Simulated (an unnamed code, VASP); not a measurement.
## One calculation of ZnS, two programs

```
Zn S
1.0
     3.80992    0.00000    0.00000
    -1.90496    3.29948    0.00000
     0.00000    0.00000   24.90906
Zn S
8 8
Cartesian
  0.0000 0.0000 0.0008
  0.0000 0.0000 12.4553
  0.0000 2.1997 3.1121
  1.9050 1.0998 15.5666
  0.0000 2.1997 9.3446
  1.9050 1.0998 21.7991
  0.0000 2.1997 18.6827
  1.9050 1.0998 6.2282
  0.0000 0.0000 2.3347
  0.0000 0.0000 14.7892
  0.0000 2.1997 5.4457
  1.9050 1.0998 17.9002
  0.0000 2.1997 11.6777
  1.9050 1.0998 24.1322
  0.0000 2.1997 21.0203
  1.9050 1.0998 8.5658
```

Alike in both runs: functional r2SCAN; k mesh 6 × 6 × 1; occupations gaussian, width 0.02 eV; no spin polarisation.

The unnamed code relaxed the structure, and its values are those at the end. VASP's run is a single point on that final structure, the one shown.

|  | VASP | unnamed code |
| --- | --- | --- |
| version | VASP 6.6.1 | unnamed code |
| potentials or method | VASP PAW PBE potentials, release 64 (Zn, S) | scalar-relativistic, plane waves, PAW |
| plane-wave cutoff (eV) | 520 | 500 |
| valence electrons in the cell | 144 | 144 |

The unnamed code gave:

| Item | Value |
| --- | --- |
| gap on the k mesh at the Fermi level (eV) | 2.72 |
| least direct gap on the mesh (eV) | 2.72 |
| pressure (GPa) | 0.0 |

Task: Estimate VASP's values.

Result: gap on the k mesh at the Fermi level (eV): 2.73; least direct gap on the mesh (eV): 2.73; pressure (GPa): 0.0.

VASP's potentials were made for PBE, not for r2SCAN.

Run times:

- unnamed code: 90 s of wall time on 4 threads of an Intel Xeon at 2.5 GHz (Skylake/Cascade Lake), started by `dft run input.yaml --threads 4 --pin off --max-ram 10240MiB --backend cpu --events-out ev --progress --plain --runs-dir out`.

Each run was timed once on a host shared with other jobs, which can slow it. The unnamed code's time covers its whole relaxation, of 4 steps. The unnamed code was a development build.
